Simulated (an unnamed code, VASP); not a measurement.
**One calculation of Tl3ICl2, two programs**

```
Tl I Cl
1.0
    -3.05508    3.05508    6.61356
     3.05508   -3.05508    6.61356
     3.05508    3.05508   -6.61356
Tl I Cl
3 1 2
Cartesian
  0.0000 0.0000 10.0358
  0.0000 0.0000 3.1913
  0.0000 0.0000 6.6136
  0.0000 0.0000 0.0000
  3.0551 0.0000 3.3068
  0.0000 3.0551 3.3068
```

Alike in both runs: functional PBE; k mesh 3 × 3 × 3; occupations gaussian, width 0.15 eV; no spin polarisation.

The unnamed code relaxed the structure, and its values are those at the end. VASP's run is a single point on that final structure, the one shown.

|  | VASP | unnamed code |
| --- | --- | --- |
| version | VASP 6.6.1 | unnamed code |
| potentials or method | VASP PAW PBE potentials, release 64 (Tl_d, I, Cl) | scalar-relativistic, plane waves, PAW |
| plane-wave cutoff (eV) | 500 | 420 |
| valence electrons in the cell | 60 | 70 |

```csv
,VASP,unnamed code,unnamed code less VASP
gap on the k mesh at the Fermi level (eV),1.90,1.90,0.000
least direct gap on the mesh (eV),1.90,1.90,0.000
pressure (GPa),0.2,0.2,+0.04
rms of the force components (eV/Å),0.005,0.005,-0.0003
```

The functional is the same, so the differences come from potentials, cutoffs and numerics. VASP's potentials hold 60 valence electrons a cell and the unnamed code's 70, so a difference there can come from the potentials and not from the codes.

The k mesh is coarse, so the values compare programs but aren't converged. Spin-orbit coupling is off throughout.

Run times:

- unnamed code: 72 s of wall time on 1 thread of an Intel Xeon at 2.5 GHz (Skylake/Cascade Lake), started by `dft run input.yaml --threads 1 --pin off --max-ram 2560MiB --backend cpu --events-out ev --progress --plain --runs-dir out`.

Each run was timed once on a shared host, so it is rough. The unnamed code's time covers its whole relaxation, of 6 steps. The unnamed code was a development build. These times show the scale of the cost.
